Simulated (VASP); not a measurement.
Write the native input for VASP 6.6.1 that does the following.

* Task: single point
* Functional: PBEsol
* Potentials or basis: VASP PAW PBE potentials, release 64 (Sn_d)
* Cutoff: 500 eV
* k mesh: 13 × 13 × 13
* Occupations: fermi-dirac, width 0.05 eV
* Spin: no spin polarisation
* Dipole correction: no
* Further INCAR settings: ALGO = Normal; EDIFF = 1e-06; NBANDS = 13

The structure of Sn lies in POSCAR:

```
Sn
1.0
   -1.9135985200      1.8946520000      1.8946520000
    1.8946520000     -1.9135985200      1.8946520000
    1.8946520000      1.8946520000     -1.9135985200
Sn
1
Direct
    0.0000000000      0.0000000000      0.0000000000
```

This isn't the form of Sn at room conditions, which is tetragonal (white tin).

These files were run (other wordings do the same):

INCAR

```
PREC = Accurate
ENCUT = 500
EDIFF = 1E-6
ISMEAR = -1
SIGMA = 0.05
LREAL = F
LASPH = T
NELM = 120
ALGO = Normal
ISIF = 2
LWAVE = F
LCHARG = F
GGA = PS
NBANDS = 13
GGA_COMPAT = F
```

KPOINTS

```
regular mesh
0
Gamma
  13 13 13
```

Potentials or basis: VASP PAW PBE potentials, release 64 (Sn_d).

Command:

```bash
$ cat potpaw_PBE.64/Sn_d/POTCAR > POTCAR
$ mpirun -np 1 vasp_std > vasp.out
```

Results of the run:

```yaml
Pressure: -1.9 GPa
Band_gap_on_the_k_mesh: zero (bands 7 and 8 overlap by 10.23 eV)
```

Caveat: the PAW data sets were made with another functional, which shifts forces and pressure a little; spin-orbit coupling is left out, which moves the levels of the heavy elements.

It took 40 s on 1 thread of Intel Xeon 8481C (shared host), peak memory 0.19 GiB.
